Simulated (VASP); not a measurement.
# AcSb in VASP: further runs, part 2 of 2

VASP 6.6.1. The steps go on from the part before.

### Step 3. Relaxation of shape and atoms at fixed volume, PBEsol

INCAR reads:

```
  ALGO = Normal
  EDIFF = 1E-7
  EDIFFG = -0.01
  ENCUT = 600
  GGA = PS
  IBRION = 2
  ISIF = 4
  ISMEAR = 0
  LASPH = True
  LCHARG = False
  LREAL = False
  LWAVE = False
  NELM = 100
  NSW = 60
  PREC = Accurate
  SIGMA = 0.05
```

KPOINTS reads:

```
k-points
0
Gamma
  6 6 6
```

POSCAR reads:

```
AcSb
1.0
    5.6579279828      0.0000000000      0.0000000000
   -2.8289639914      4.8999093659      0.0000000000
    0.0000000000      0.0000000000      6.6977971442
Ac Sb
2 2
Direct
    0.6666666667      0.3333333333      0.0626166714
    0.3333333333      0.6666666667      0.5626166714
    0.6666666667      0.3333333333      0.5625833286
    0.3333333333      0.6666666667      0.0625833286
```

Potentials or basis: VASP PAW PBE potentials, release 64 (Ac, Sb).

Run with:

```console
cat potpaw_PBE.64/Ac/POTCAR potpaw_PBE.64/Sb/POTCAR > POTCAR
mpirun -np 1 vasp_std > vasp.out
```

OUTCAR:

```text
EDIFF = 1E-7
   EDIFFG = -0.01
   ENCUT = 600
   GGA = PS
   IBRION = 2
   ISIF = 4
   ISMEAR = 0
   LASPH = True
   LREAL = False
   NELM = 100
   NSW = 60
   PREC = Accurate

 ion  position               nearest neighbor table
   1  0.667  0.333  0.063-   4 3.27   4 3.27   4 3.27   3 3.35   3 3.35
   2  0.333  0.667  0.563-   3 3.27   3 3.27   3 3.27   4 3.35   4 3.35
   3  0.667  0.333  0.563-   2 3.27   2 3.27   2 3.27   1 3.35   1 3.35
   4  0.333  0.667  0.063-   1 3.27   1 3.27   1 3.27   2 3.35   2 3.35

  LATTYP: Found a hexagonal cell.
 ALAT       =     5.6579279828
 C/A-ratio  =     1.1837897486

  Lattice vectors:

 A1 = (   5.6579279828,   0.0000000000,   0.0000000000)
 A2 = (  -2.8289639914,   4.8999093659,   0.0000000000)
 A3 = (   0.0000000000,   0.0000000000,   6.6977971442)

Analysis of symmetry for initial positions (statically):
=====================================================================
 Subroutine PRICEL returns:
 Original cell was already a primitive cell.

 Routine SETGRP: Setting up the symmetry group for a
 hexagonal supercell.

 Subroutine GETGRP returns: Found 12 space group operations
 (whereof  6 operations were pure point group operations)
 out of a pool of 24 trial point group operations.

The static configuration has the point symmetry C_3v.
 The point group associated with its full space group is C_6v.

Analysis of symmetry for dynamics (positions and initial velocities):
=====================================================================
 Subroutine PRICEL returns:
 Original cell was already a primitive cell.

 Routine SETGRP: Setting up the symmetry group for a
 hexagonal supercell.

 Subroutine GETGRP returns: Found 12 space group operations
 (whereof  6 operations were pure point group operations)
 out of a pool of 24 trial point group operations.

The dynamic configuration has the point symmetry C_3v.
 The point group associated with its full space group is C_6v.

 Subroutine INISYM returns: Found 12 space group operations
 (whereof  6 operations are pure point group operations),
 and found     1 'primitive' translations

----------------------------------------------------------------------------------------

                                     Primitive cell

  volume of cell :     185.6853

  direct lattice vectors                    reciprocal lattice vectors
     5.657927983  0.000000000  0.000000000     0.176743147  0.102042704  0.000000000
    -2.828963991  4.899909366  0.000000000     0.000000000  0.204085408  0.000000000
     0.000000000  0.000000000  6.697797144     0.000000000  0.000000000  0.149302820

  length of vectors
     5.657927983  5.657927983  6.697797144     0.204085408  0.204085408  0.149302820

  position of ions in fractional coordinates (direct lattice)
     0.666666667  0.333333333  0.062616671
     0.333333333  0.666666667  0.562616671
     0.666666667  0.333333333  0.562583329
     0.333333333  0.666666667  0.062583329

  ion indices of the primitive-cell ions
   primitive index   ion index
                 1           1
                 2           2
                 3           3
                 4           4

----------------------------------------------------------------------------------------
[... 31 lines left out ...]
  0.166667  0.166667  0.000000      6.000000
  0.333333  0.166667  0.000000     12.000000
[... 16 lines left out ...]
  0.166667  0.000000  0.500000      6.000000
  0.333333  0.000000  0.500000      6.000000
 [... further k-points ...]
   k-points           NKPTS =     28   k-points in BZ     NKDIM =     28   number of bands    NBANDS=     20
   number of dos      NEDOS =    301   number of ions     NIONS =      4
   total plane-waves  NPLWV = 124416
   dimension x,y,z NGX =    48 NGY =   48 NGZ =   54
   dimension x,y,z NGXF=    96 NGYF=   96 NGZF=  108
   ions per type =               2   2
   NGX,Y,Z   is equivalent  to a cutoff of  14.10, 14.10, 13.40 a.u.
   NGXF,Y,Z  is equivalent  to a cutoff of  28.21, 28.21, 26.81 a.u.
 SYSTEM =  unknown system
   PREC   = accura    normal or accurate (medium, high low for compatibility)
   ISTART =      0    job   : 0-new  1-cont  2-samecut
   ICHARG =      2    charge: 1-file 2-atom 10-const
   ISPIN  =      1    spin polarized calculation?
   LNONCOLLINEAR =      F non collinear calculations
   LSORBIT =      F    spin-orbit coupling
   LASPH  =      T    aspherical Exc in radial PAW
   ENCUT  =  600.0 eV  44.10 Ry    6.64 a.u.  11.30 11.30 13.38*2*pi/ulx,y,z
   NELM   =    100;   NELMIN=  2; NELMDL= -5     # of ELM steps
   EDIFF  = 0.1E-06   stopping-criterion for ELM
   LREAL  =      F    real-space projection
   EDIFFG = -.1E-01   stopping-criterion for IOM
   NSW    =     60    number of steps for IOM
   IBRION =      2    ionic relax: 0-MD 1-quasi-New 2-CG
   NFREE  =      1    steps in history (QN), initial steepest desc. (CG)
   ISIF   =      4    stress and relaxation
   ISYM   =      2    0-nonsym 1-usesym 2-fastsym
   POTIM  = 0.5000    time-step for ionic-motion
   TEBEG  =    0.0;   TEEND  =   0.0 temperature during run
   PSTRESS=    0.0 pullay stress
   NELECT =      32.0000    total number of electrons
   NUPDOWN=      -1.0000    fix difference up-down
   EMIN   =  10.00;   EMAX   =-10.00  energy-range for DOS
[... 5 lines left out ...]
     AMIX     =   0.40;   BMIX     =  1.00
     AMIX_MAG =   1.60;   BMIX_MAG =  1.00
  volume/ion in A,a.u.               =      46.42       313.27
  Fermi-wavevector in a.u.,A,eV,Ry     =   0.911029  1.721596 11.292487  0.829974
  Thomas-Fermi vector in A             =   2.035261
   LORBIT       =      0    0 simple, 1 ext, 2 COOP (PROOUT), +10 PAW based schemes
   GGA     = PS    functional components
   LHFCALC =     F    Hartree Fock is set to
   AEXX    =    0.0000 exact exchange contribution
   IVDW    =     0    specifies the selected vdW correction
   LEPSILON=     F    determine dielectric tensor
   LRPA    =     F    only Hartree local field effects (RPA)
 conjugate gradient relaxation of ions
 non-spin polarized calculation
 Gauss-broadening in eV      SIGMA  =   0.05
  energy-cutoff  :      600.00
  volume of cell :      185.69
 maximum number of plane-waves:      6237
 NGX is ok and might be reduce to    48
   NGX = 23   NGY = 23   NGZ = 27

--------------------------------------- Ionic step        1  -------------------------------------------

 number of electron      31.9999999 magnetization

 Free energy of the ion-electron system (eV)
  ---------------------------------------------------
  ext. energy  EPLUGINS =         0.00000000
  ---------------------------------------------------
  free energy    TOTEN  =       -21.76454472 eV

  energy without entropy =      -21.76418788  energy(sigma->0) =      -21.76436630

------------------------ aborting loop because EDIFF is reached ----------------------------------------

  FORCE on cell =-STRESS in cart. coord.  units (eV):
  Direction    XX          YY          ZZ          XY          YZ          ZX
  --------------------------------------------------------------------------------------
  -------------------------------------------------------------------------------------
  Total        0.2078750      0.2078750     -0.8910759     -0.0000000      0.0000000      0.0000000
  in kB        1.7936407      1.7936407     -7.6886100     -0.0000000      0.0000000      0.0000000
  external PRESSURE =      -1.3671095 kB  Pullay stress =       0.0000000 kB
[... 63 lines left out ...]
--------------------------------------- Ionic step        3  -------------------------------------------

 number of electron      31.9999999 magnetization

 Free energy of the ion-electron system (eV)
  ---------------------------------------------------
  ext. energy  EPLUGINS =         0.00000000
  ---------------------------------------------------
  free energy    TOTEN  =       -21.76819359 eV

  energy without entropy =      -21.76785350  energy(sigma->0) =      -21.76802354

 E-fermi :   4.1310     XC(G=0):  -8.3309

 val. band max:        3.8333402586   @ k =   0.3333   0.3333   0.0000
 cond. band min:       4.1389543643   @ k =   0.3333   0.3333   0.0000
 fundamental gap:      0.3056141057
 Fermi energy:         4.1309767443

 k-point     1 :       0.0000    0.0000    0.0000
  band No.  band energies     occupation
      1     -31.3028      2.00000
      2     -31.2899      2.00000
      3     -11.1863      2.00000
      4     -11.1097      2.00000
      5     -11.1097      2.00000
      6     -11.0043      2.00000
[... 541 lines left out ...]
     19       6.5234      0.00000
     20       6.5234      0.00000

 [... further k-points ...]

------------------------ aborting loop because EDIFF is reached ----------------------------------------

  FORCE on cell =-STRESS in cart. coord.  units (eV):
  Direction    XX          YY          ZZ          XY          YZ          ZX
  --------------------------------------------------------------------------------------
  -------------------------------------------------------------------------------------
  Total       -0.0895257     -0.0895257     -0.0894340      0.0000000      0.0000000      0.0000000
  in kB       -0.7724689     -0.7724689     -0.7716770      0.0000000      0.0000000      0.0000000
  external PRESSURE =      -0.7722050 kB  Pullay stress =       0.0000000 kB
[... 19 lines left out ...]
  FREE ENERGIE OF THE ION-ELECTRON SYSTEM (eV)
  ---------------------------------------------------
  free  energy   TOTEN  =       -21.7681935866 eV

  energy  without entropy=      -21.7678534977  energy(sigma->0) =      -21.76802354

 reached required accuracy - stopping structural energy minimisation
```

OSZICAR:

```text
N       E                     dE             d eps       ncg     rms          rms(c)
DAV:   1     0.349336286261E+03    0.34934E+03   -0.12339E+04  1120   0.148E+03
DAV:   2     0.264026582672E+02   -0.32293E+03   -0.31800E+03  1544   0.376E+02
DAV:   3    -0.182268610889E+02   -0.44630E+02   -0.43588E+02  1672   0.135E+02
[... 30 lines left out ...]
DAV:   4    -0.217681931930E+02   -0.11049E-04   -0.12338E-04  1684   0.591E-02    0.121E-02
DAV:   5    -0.217681932172E+02   -0.24173E-07   -0.26224E-06  1708   0.113E-02    0.458E-03
DAV:   6    -0.217681934251E+02   -0.20797E-06   -0.78485E-07  1156   0.527E-03    0.129E-03
DAV:   7    -0.217681935422E+02   -0.11712E-06   -0.95160E-08   892   0.280E-03    0.305E-04
DAV:   8    -0.217681935866E+02   -0.44333E-07   -0.56061E-08   828   0.169E-03
   3 F= -.21768194E+02 E0= -.21768024E+02  d E =-.364887E-02
```

Wall time 3.4 min (1 thread of Intel Xeon 6975P-C (Granite Rapids), shared host); peak memory 0.45 GiB.

What came out:

```yaml
Free_energy: -21.7682 eV
Energy_gained_by_relaxing: 0.9 meV/atom
Ionic_steps: 3
Pressure_after_relaxing: -0.1 GPa
Band_gap_on_the_k_mesh: zero (bands 16 and 17 overlap by 0.02 eV)
```

Step by step:
```tsv
step	energy change (eV)	largest force (eV/Å)	pressure (GPa)	volume (Å³)
1	0.0000	0.0007	-0.14	185.69
2	-0.0032	0.0006	-0.05	185.69
3	-0.0036	0.0006	-0.08	185.69
```

Final structure:
```yaml
crystal:
  lattice:
    - [5.67666, 0.00000, 0.00000]
    - [-2.83833, 4.91613, 0.00000]
    - [0.00000, 0.00000, 6.65367]
  atoms:
    - { symbol: Ac, position: [0.66667, 0.33333, 0.06261] }
    - { symbol: Ac, position: [0.33333, 0.66667, 0.56261] }
    - { symbol: Sb, position: [0.66667, 0.33333, 0.56259] }
    - { symbol: Sb, position: [0.33333, 0.66667, 0.06259] }
```

Caveat: the PAW data sets were made with another functional, which shifts forces and pressure a little; spin-orbit coupling is left out, which moves the levels of the heavy elements.

The gap in the log of VASP goes by the Fermi energy; the results here count the filled bands.